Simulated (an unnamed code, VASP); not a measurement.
Two plane-wave programs on Rh

```
Rh
1.0
     2.72442    0.00000    0.00000
    -1.36221    2.35942    0.00000
     0.00000    0.00000    4.41786
Rh
2
Direct
  0.66667 0.33333 0.75000
  0.33333 0.66667 0.25000
```

Alike in both runs: task single point; functional LDA; k mesh 18 × 18 × 10; occupations gaussian, width 0.1 eV; no spin polarisation.

|  | VASP | unnamed code |
| --- | --- | --- |
| version | VASP 6.6.1 | unnamed code |
| potentials or method | VASP PAW LDA potentials, release 64 (Rh_pv) | scalar-relativistic, plane waves, PAW |
| plane-wave cutoff (eV) | 520 | 420 |
| valence electrons in the cell | 30 | 34 |

|  | VASP | unnamed code | unnamed code less VASP |
| --- | --- | --- | --- |
| gap on the k mesh at the Fermi level (eV) | none | none | - |
| pressure (GPa) | -17.3 | -18.0 | -0.70 |
| traceless stress, the component that is largest in VASP (GPa) | -1.41 | -1.43 | -0.012 |

LDA's correlation is that of Perdew and Zunger in VASP and of Perdew and Wang (1992) in the unnamed code. A gap of «none» marks a metal or a gap that the smearing closes. VASP's potentials hold 30 valence electrons a cell and the unnamed code's 34, so a difference there can come from the potentials and not from the codes.
